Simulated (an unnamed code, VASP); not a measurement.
# Two plane-wave programs on Al2O3

File POSCAR:

```
Al2O3
1.0
    0.0000000000      0.0000000000     -2.9954281823
   -4.6289548234      0.0000000000      0.0000000000
   -1.9288854749      9.6087998631      0.0000000000
Al O
4 6
Direct
    0.5000000000      0.2035951465      0.9153998761
    0.5000000000      0.3091992135      0.2538001239
    0.0000000000     -0.2290662367      0.7538001239
    0.0000000000      0.7418605967      0.4153998761
    0.5000000000     -0.0690071975      0.8072010545
    0.0000000000     -0.2436028200      0.5846000000
    0.0000000000      0.1046358387      0.3072010545
    0.0000000000      0.4081585213      0.8619989455
    0.5000000000      0.5818015575      0.3619989455
    0.5000000000      0.4647471800      0.0846000000
```

Contents of INCAR.step1:

```
PREC = Accurate ; ENCUT = 660
ISMEAR = 0 ; SIGMA = 0.05
LREAL = F ; LASPH = T
NELM = 120 ; NBANDS = 35
GGA = PE ; ALGO = Normal
EDIFF = 1E-5 ; LWAVE = T
LCHARG = F ; GGA_COMPAT = F
```

INCAR.step2

```
PREC = Accurate ; ENCUT = 660
EDIFF = 1E-6 ; ISMEAR = 0
SIGMA = 0.05 ; LREAL = F
LASPH = T ; NELM = 120
ALGO = Normal ; ISIF = 2
LWAVE = F ; LCHARG = T
METAGGA = R2SCAN ; LMIXTAU = T
LELF = T ; LVHAR = T
NBANDS = 35 ; ISTART = 1
GGA_COMPAT = F
```

KPOINTS

```
regular mesh
0
Gamma
  7 5 3
```

Input for the unnamed code:

```yaml
crystal:
  lattice:
    - [0.0, 0.0, -2.9954281823]
    - [-4.6289548234, 0.0, 0.0]
    - [-1.9288854749, 9.6087998631, 0.0]
  atoms:
    - { symbol: Al, position: [0.5, 0.2035951465, 0.9153998761] }
    - { symbol: Al, position: [0.5, 0.3091992135, 0.2538001239] }
    - { symbol: Al, position: [0.0, -0.2290662367, 0.7538001239] }
    - { symbol: Al, position: [0.0, 0.7418605967, 0.4153998761] }
    - { symbol: O, position: [0.5, -0.0690071975, 0.8072010545] }
    - { symbol: O, position: [0.0, -0.24360282, 0.5846] }
    - { symbol: O, position: [0.0, 0.1046358387, 0.3072010545] }
    - { symbol: O, position: [0.0, 0.4081585213, 0.8619989455] }
    - { symbol: O, position: [0.5, 0.5818015575, 0.3619989455] }
    - { symbol: O, position: [0.5, 0.46474718, 0.0846] }
basis:
  ecutwfc: 500
kpoints:
  mp_grid: { grid: [7, 5, 3] }
hamiltonian:
  xc: r2scan
scf:
  occupations: { method: gaussian, width: 0.05 }
output:
  forces: true
  stress: true
  eigenvalues: true
```

Alike in both runs: task single point; functional r2SCAN; k mesh 7 × 5 × 3; occupations gaussian, width 0.05 eV; no spin polarisation.

|  | VASP | unnamed code |
| --- | --- | --- |
| version | VASP 6.6.1 | unnamed code |
| potentials or method | VASP PAW PBE potentials, release 64 (Al, O) | scalar-relativistic, plane waves, PAW |
| plane-wave cutoff (eV) | 660 | 500 |
| valence electrons in the cell | 48 | 48 |

```tsv
	VASP	unnamed code	unnamed code less VASP
gap on the k mesh at the Fermi level (eV)	0.67	0.68	+0.011
least direct gap on the mesh (eV)	0.68	0.69	+0.011
pressure (GPa)	-2.8	-2.5	+0.29
traceless stress, the component that is largest in VASP (GPa)	-5.88	-5.73	+0.150
rms of the force components (eV/Å)	0.963	0.956	-0.0072
```

VASP's potentials were made for PBE, not for r2SCAN. Atom by atom the forces differ by 0.030 eV/Å (rms over components).

Time and hardware:

- unnamed code: 17 s of wall time on 2 threads of an Arm Neoverse V2, started by `dft run input.yaml --threads 2 --pin off --max-ram 5120MiB --backend cpu --events-out ev --progress --plain --runs-dir out`.

Each time is that of a single run on a shared host, so it is rough. A run may also have computed things that aren't shown. The unnamed code was a development build.
